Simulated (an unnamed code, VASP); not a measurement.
Nb: VASP beside the unnamed code

```
Nb
1.0
     1.56755    0.90503    2.12357
    -1.56755    0.90503    2.12357
     0.00000   -1.81005    2.12357
Nb
1
Direct
  0.00000 0.00000 0.00000
```

Alike in both runs: functional PBEsol; k mesh 6 × 6 × 6; occupations gaussian, width 0.1 eV; no spin polarisation.

The unnamed code relaxed the structure, and its values are those at the end. VASP's run is a single point on that final structure, the one shown.

```csv
,VASP,unnamed code
version,VASP 6.6.1,unnamed code
potentials or method,"VASP PAW PBE potentials, release 64 (Nb_sv), cutoff 500 eV","scalar-relativistic, plane waves, PAW"
valence electrons in the cell,13,13
```

|  | VASP | unnamed code | unnamed code less VASP |
| --- | --- | --- | --- |
| gap on the k mesh at the Fermi level (eV) | none | none | - |
| pressure (GPa) | -0.3 | 0.0 | +0.34 |

VASP's potentials were made for PBE, not for PBEsol. A gap of «none» marks a metal or a gap that the smearing closes.

The k mesh is coarse, so the values compare programs but aren't converged.
